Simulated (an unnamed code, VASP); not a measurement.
# One calculation of Co, two programs

```
CELL_PARAMETERS angstrom
2.58495 0.00000 0.00000
-1.29248 2.23863 0.00000
0.00000 0.00000 3.94395
ATOMIC_POSITIONS crystal
Co 0.66667 0.33333 0.75000
Co 0.33333 0.66667 0.25000
```

Alike in both runs: task single point; functional PBE; k mesh 18 × 18 × 10; occupations gaussian, width 0.1 eV; collinear spin.

|  | VASP | unnamed code |
| --- | --- | --- |
| version | VASP 6.6.1 | unnamed code |
| potentials or method | VASP PAW PBE potentials, release 64 (Co) | scalar-relativistic, plane waves, PAW |
| plane-wave cutoff (eV) | 520 | 420 |
| valence electrons in the cell | 18 | 34 |

The unnamed code gave:

- gap on the k mesh at the Fermi level (eV): none
- pressure (GPa): -8.7
- traceless stress, the component that is largest in VASP (GPa): 9.48
- net moment per atom (μB): 1.64
- size of the moment on the site where the two differ most (μB): 1.72

Q: Estimate VASP's values.

A: gap on the k mesh at the Fermi level (eV): none; pressure (GPa): -9.2; traceless stress, the component that is largest in VASP (GPa): 9.10; net moment per atom (μB): 1.63; size of the moment on the site where the two differ most (μB): 1.66.

Site moments also hang on the region over which each program counts them. A gap of «none» marks a metal or a gap that the smearing closes. The functional is the same, so the differences come from potentials, cutoffs and numerics. VASP's potentials hold 18 valence electrons a cell and the unnamed code's 34, so a difference there can come from the potentials and not from the codes.
